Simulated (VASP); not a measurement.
# ZnO (P6_3mc) in VASP: single point with PBE+D3(BJ)

Aim: the single point of ZnO with PBE+D3(BJ).

Program: VASP 6.6.1. These are calculated values, not measurements. Logs are shortened: lines on timing, memory, paths and dates and some standing lists are left out, and cuts for length are marked.

## (1) The cell of the first run

The structure is hexagonal, space group P6_3mc (No. 186). Conventional cell: a = 3.249 Å, b = 3.249 Å, c = 5.206 Å, α = 90.00°, β = 90.00°, γ = 120.00°. Within 2.6 Å of Zn (site symmetry 3m) lie 4 O at 1.97 to 1.98 Å. Within 2.6 Å of O (site symmetry 3m) lie 4 Zn at 1.97 to 1.98 Å.

## (2) Single point, PBE+D3(BJ)

The input, INCAR:

```
SYSTEM = ZnO
PREC     = Accurate       ! precision mode
ENCUT    = 600            ! plane-wave cutoff, eV
EDIFF    = 1E-6           ! SCF threshold, eV
ISMEAR   = 0              ! smearing method
SIGMA    = 0.01           ! smearing width, eV
LREAL    = .FALSE.        ! projectors in reciprocal space
LASPH    = .TRUE.         ! aspherical terms in the spheres
NELM     = 120            ! most SCF steps
ALGO     = Normal         ! electronic algorithm
ISIF     = 2              ! what is computed and relaxed
LWAVE    = .FALSE.        ! write WAVECAR
LCHARG   = .TRUE.         ! write CHGCAR
GGA      = PE             ! functional
IVDW     = 12             ! dispersion correction
LELF     = .TRUE.         ! ELF
LVHAR    = .TRUE.       
NBANDS   = 26             ! bands
ISYM     = 0            
GGA_COMPAT= .FALSE.
```

The input, KPOINTS:

```
Automatic mesh
0
Gamma
  7 7 4
  0.5 0.5 0.5
```

The input, POSCAR:

```
ZnO
1.0
    3.2493080000      0.0000000000      0.0000000000
   -1.6246540000      2.8139830000      0.0000000000
    0.0000000000      0.0000000000      5.2057090000
Zn O
2 2
Direct
    0.3333333333      0.6666666667      0.5000000000
    0.6666666667      0.3333333333      0.0000000000
    0.6666666667      0.3333333333      0.3790100000
    0.3333333333      0.6666666667      0.8790100000
```

Potentials or basis: VASP PAW PBE potentials, release 64 (Zn, O).

The run is started by

```
cat potpaw_PBE.64/Zn/POTCAR potpaw_PBE.64/O/POTCAR > POTCAR
mpirun -np 1 vasp_std > vasp.out
```

OUTCAR:

```text
SYSTEM = ZnO
   PREC = Accurate
   ENCUT = 600
   EDIFF = 1E-6
   ISMEAR = 0
   LREAL = .FALSE.
   LASPH = .TRUE.
   NELM = 120
   ISIF = 2
   GGA = PE
   IVDW = 12
   ISYM = 0
 IVDW          = 12

 ion  position               nearest neighbor table
   1  0.333  0.667  0.500-   4 1.97   3 1.98   3 1.98   3 1.98
   2  0.667  0.333  0.000-   3 1.97   4 1.98   4 1.98   4 1.98
   3  0.667  0.333  0.379-   2 1.97   1 1.98   1 1.98   1 1.98
   4  0.333  0.667  0.879-   1 1.97   2 1.98   2 1.98   2 1.98

IMPORTANT INFORMATION: All symmetrisations will be switched off!
NOSYMM: (Re-)initialisation of all symmetry stuff for point group C_1.

----------------------------------------------------------------------------------------

                                     Primitive cell

  volume of cell :      47.5984

  direct lattice vectors                    reciprocal lattice vectors
     3.249308000  0.000000000  0.000000000     0.307757836  0.177684087  0.000000000
    -1.624654000  2.813983000  0.000000000     0.000000000  0.355368174  0.000000000
     0.000000000  0.000000000  5.205709000     0.000000000  0.000000000  0.192096792

  length of vectors
     3.249308000  3.249307764  5.205709000     0.355368148  0.355368174  0.192096792

  position of ions in fractional coordinates (direct lattice)
     0.333333333  0.666666667  0.500000000
     0.666666667  0.333333333  0.000000000
     0.666666667  0.333333333  0.379010000
     0.333333333  0.666666667  0.879010000

  ion indices of the primitive-cell ions
   primitive index   ion index
                 1           1
                 2           2
                 3           3
                 4           4

----------------------------------------------------------------------------------------

 KPOINTS: Automatic mesh

Automatic generation of k-mesh.
 Grid dimensions read from file:
 generate k-points for:    7    7    4

 Generating k-lattice:

  Cartesian coordinates                     Fractional coordinates (reciprocal lattice)
     0.043965405  0.025383441  0.000000000     0.142857143  0.000000000  0.000000000
     0.000000000  0.050766882  0.000000000     0.000000000  0.142857143  0.000000000
     0.000000000  0.000000000  0.048024198     0.000000000  0.000000000  0.250000000

  Length of vectors
     0.050766878  0.050766882  0.048024198

  Shift w.r.t. Gamma in fractional coordinates (k-lattice)
     0.500000000  0.500000000  0.500000000

 Subroutine IBZKPT returns following result:
 ===========================================

 Found    294 irreducible k-points:

 Following reciprocal coordinates:
            Coordinates               Weight
  0.071429  0.071429  0.125000      2.000000
 -0.071429  0.142857  0.125000      2.000000
 -0.142857  0.071429  0.125000      2.000000
 -0.071429 -0.071429  0.125000      2.000000
  0.071429 -0.142857  0.125000      2.000000
  0.142857 -0.071429  0.125000      2.000000
[... 16 lines left out ...]
  0.071429 -0.428571  0.125000      2.000000
  0.428571 -0.357143  0.125000      2.000000
 [... further k-points ...]
   k-points           NKPTS =    294   k-points in BZ     NKDIM =    294   number of bands    NBANDS=     26
   number of dos      NEDOS =    301   number of ions     NIONS =      4
   total plane-waves  NPLWV =  32928
   dimension x,y,z NGX =    28 NGY =   28 NGZ =   42
   dimension x,y,z NGXF=    56 NGYF=   56 NGZF=   84
   ions per type =               2   2
   NGX,Y,Z   is equivalent  to a cutoff of  14.33, 14.33, 13.41 a.u.
   NGXF,Y,Z  is equivalent  to a cutoff of  28.65, 28.65, 26.83 a.u.
 SYSTEM =  ZnO
   PREC   = accura    normal or accurate (medium, high low for compatibility)
   ISTART =      0    job   : 0-new  1-cont  2-samecut
   ICHARG =      2    charge: 1-file 2-atom 10-const
   ISPIN  =      1    spin polarized calculation?
   LNONCOLLINEAR =      F non collinear calculations
   LSORBIT =      F    spin-orbit coupling
   LASPH  =      T    aspherical Exc in radial PAW
   ENCUT  =  600.0 eV  44.10 Ry    6.64 a.u.   6.49  6.49 10.40*2*pi/ulx,y,z
   NELM   =    120;   NELMIN=  2; NELMDL= -5     # of ELM steps
   EDIFF  = 0.1E-05   stopping-criterion for ELM
   LREAL  =      F    real-space projection
   EDIFFG = 0.1E-04   stopping-criterion for IOM
   NSW    =      0    number of steps for IOM
   IBRION =     -1    ionic relax: 0-MD 1-quasi-New 2-CG
   NFREE  =      0    steps in history (QN), initial steepest desc. (CG)
   ISIF   =      2    stress and relaxation
   ISYM   =      0    0-nonsym 1-usesym 2-fastsym
   POTIM  = 0.5000    time-step for ionic-motion
   TEBEG  =    0.0;   TEEND  =   0.0 temperature during run
   PSTRESS=    0.0 pullay stress
   NELECT =      36.0000    total number of electrons
   NUPDOWN=      -1.0000    fix difference up-down
   EMIN   =  10.00;   EMAX   =-10.00  energy-range for DOS
   EFERMI =   0.00;   METHOD = LEGACY
   ISMEAR =     0;   SIGMA  =   0.01  broadening in eV -4-tet -1-fermi 0-gaus
   EFERMI_NEDOS =   21; number of points for ismear=-14 and -15
   IALGO  =     38    algorithm
   IMIX   =      4    mixing-type and parameters
     AMIX     =   0.40;   BMIX     =  1.00
     AMIX_MAG =   1.60;   BMIX_MAG =  1.00
  volume/ion in A,a.u.               =      11.90        80.30
  Fermi-wavevector in a.u.,A,eV,Ry     =   1.491574  2.818667 30.270162  2.224794
  Thomas-Fermi vector in A             =   2.604212
   LORBIT       =      0    0 simple, 1 ext, 2 COOP (PROOUT), +10 PAW based schemes
   GGA     = PE    functional components
   LHFCALC =     F    Hartree Fock is set to
   AEXX    =    0.0000 exact exchange contribution
   IVDW    =    12    specifies the selected vdW correction
   LEPSILON=     F    determine dielectric tensor
   LRPA    =     F    only Hartree local field effects (RPA)
 non-spin polarized calculation
 Gauss-broadening in eV      SIGMA  =   0.01
  energy-cutoff  :      600.00
  volume of cell :       47.60
 maximum number of plane-waves:      1606
 NGX is ok and might be reduce to    28

 number of electron      36.0000008 magnetization

 Free energy of the ion-electron system (eV)
  ---------------------------------------------------
  ext. energy  EPLUGINS =         0.00000000
  ---------------------------------------------------
  free energy    TOTEN  =       -17.82683666 eV

  energy without entropy =      -17.82683666  energy(sigma->0) =      -17.82683666

 E-fermi :   1.2329     XC(G=0): -10.9115

 val. band max:        1.1307413940   @ k =  -0.0714   0.0000   0.1250
 cond. band min:       2.7254818415   @ k =  -0.0714   0.0000   0.1250
 fundamental gap:      1.5947404475
 Fermi energy:         1.2328534667

 k-point     1 :       0.0714    0.0714    0.1250
  band No.  band energies     occupation
      1     -16.7823      2.00000
      2     -16.1503      2.00000
      3      -4.5913      2.00000
      4      -4.4854      2.00000
      5      -4.4069      2.00000
      6      -4.4011      2.00000
[... 18 lines left out ...]
     25      14.6858      0.00000
     26      15.4339      0.00000

 k-point     2 :      -0.0714    0.1429    0.1250
  band No.  band energies     occupation
      1     -16.7823      2.00000
      2     -16.1503      2.00000
      3      -4.5913      2.00000
      4      -4.4854      2.00000
      5      -4.4069      2.00000
      6      -4.4011      2.00000
[... 18 lines left out ...]
     25      14.6858      0.00000
     26      15.4339      0.00000

 k-point     3 :      -0.1429    0.0714    0.1250
  band No.  band energies     occupation
      1     -16.7823      2.00000
      2     -16.1503      2.00000
      3      -4.5913      2.00000
      4      -4.4854      2.00000
      5      -4.4069      2.00000
      6      -4.4011      2.00000
[... 18 lines left out ...]
     25      14.6858      0.00000
     26      15.4339      0.00000

 k-point     4 :      -0.0714   -0.0714    0.1250
  band No.  band energies     occupation
      1     -16.7823      2.00000
      2     -16.1503      2.00000
      3      -4.5913      2.00000
      4      -4.4854      2.00000
      5      -4.4069      2.00000
      6      -4.4011      2.00000
[... 18 lines left out ...]
     25      14.6858      0.00000
     26      15.4339      0.00000

 k-point     5 :       0.0714   -0.1429    0.1250
  band No.  band energies     occupation
      1     -16.7823      2.00000
      2     -16.1503      2.00000
      3      -4.5913      2.00000
      4      -4.4854      2.00000
      5      -4.4069      2.00000
      6      -4.4011      2.00000
[... 18 lines left out ...]
     25      14.6858      0.00000
     26      15.4339      0.00000

 k-point     6 :       0.1429   -0.0714    0.1250
  band No.  band energies     occupation
      1     -16.7823      2.00000
      2     -16.1503      2.00000
      3      -4.5913      2.00000
      4      -4.4854      2.00000
      5      -4.4069      2.00000
      6      -4.4011      2.00000
[... 427 lines left out ...]
 k-point    21 :      -0.4286    0.3571    0.1250
  band No.  band energies     occupation
      1     -16.2823      2.00000
      2     -15.9914      2.00000
      3      -4.7755      2.00000
      4      -4.5073      2.00000
      5      -4.2528      2.00000
      6      -4.0144      2.00000
[... 18 lines left out ...]
     25      14.0734      0.00000
     26      15.3482      0.00000

 k-point    22 :      -0.3571   -0.0714    0.1250
  band No.  band energies     occupation
      1     -16.2823      2.00000
      2     -15.9914      2.00000
      3      -4.7755      2.00000
      4      -4.5073      2.00000
      5      -4.2528      2.00000
      6      -4.0144      2.00000
[... 18 lines left out ...]
     25      14.0734      0.00000
     26      15.3482      0.00000

 k-point    23 :       0.0714   -0.4286    0.1250
  band No.  band energies     occupation
      1     -16.2823      2.00000
      2     -15.9914      2.00000
      3      -4.7755      2.00000
      4      -4.5073      2.00000
      5      -4.2528      2.00000
      6      -4.0144      2.00000
[... 18 lines left out ...]
     25      14.0734      0.00000
     26      15.3482      0.00000

 k-point    24 :       0.4286   -0.3571    0.1250
  band No.  band energies     occupation
      1     -16.2823      2.00000
      2     -15.9914      2.00000
      3      -4.7755      2.00000
      4      -4.5073      2.00000
      5      -4.2528      2.00000
      6      -4.0144      2.00000
[... 18 lines left out ...]
     25      14.0734      0.00000
     26      15.3482      0.00000

 [... further k-points ...]

------------------------ aborting loop because EDIFF is reached ----------------------------------------

 Edisp (eV)   -0.89685

 E8    (eV) :    -0.3383

  FORCE on cell =-STRESS in cart. coord.  units (eV):
  Direction    XX          YY          ZZ          XY          YZ          ZX
  --------------------------------------------------------------------------------------
  -------------------------------------------------------------------------------------
  Total       0.63564     0.63560     1.17487    -0.00004     0.00000    -0.00000
  in kB      21.39588    21.39456    39.54658    -0.00127     0.00001    -0.00001
  external pressure =       27.45 kB  Pullay stress =        0.00 kB

 VOLUME and BASIS-vectors are now :
 -----------------------------------------------------------------------------
  energy-cutoff  :      600.00
  volume of cell :       47.60
      direct lattice vectors                 reciprocal lattice vectors
     3.249308000  0.000000000  0.000000000     0.307757836  0.177684087  0.000000000
    -1.624654000  2.813983000  0.000000000     0.000000000  0.355368174  0.000000000
     0.000000000  0.000000000  5.205709000     0.000000000  0.000000000  0.192096792

 POSITION                                       TOTAL-FORCE (eV/Angst)
 -----------------------------------------------------------------------------------
     -0.00000      1.87599      2.60285        -0.000003      0.000001     -0.072054
      1.62465      0.93799      0.00000         0.000003     -0.000001     -0.072053
      1.62465      0.93799      1.97302        -0.000001      0.000001      0.072051
     -0.00000      1.87599      4.57587         0.000001     -0.000001      0.072056
 -----------------------------------------------------------------------------------
    total drift:                                0.000000      0.000000     -0.001338

  FREE ENERGIE OF THE ION-ELECTRON SYSTEM (eV)
  ---------------------------------------------------
  free  energy   TOTEN  =       -18.7236876766 eV

  energy  without entropy=      -18.7236876766  energy(sigma->0) =      -18.72368768
```

Run time: 5.7 min. Hardware: 1 thread of Intel Xeon 8481C, shared host; peak memory 0.46 GiB.

What came out:

| Quantity | Value |
| --- | --- |
| Free energy | -18.7237 eV |
| Pressure | 2.7 GPa |
| Largest force | 0.072 eV/Å |
| Band gap on the k mesh | 1.59 eV |
| Dispersion energy per atom | -0.224 eV |

Forces in eV/Å, atoms in the order of the input:
```
Zn   0.000  0.000 -0.072
Zn   0.000  0.000 -0.072
O    0.000  0.000  0.072
O    0.000  0.000  0.072
```

Levels at points of the mesh, in eV from the valence-band top:
```csv
k point,band 15,band 16,band 17,band 18,band 19,band 20,band 21,band 22
"(0.07, 0.07, 0.12)",-1.03,-0.78,-0.15,-0.08,2.06,5.73,8.45,11.61
```

Caveat: three body term missing; a shifted mesh leaves out Γ, where band edges can lie.
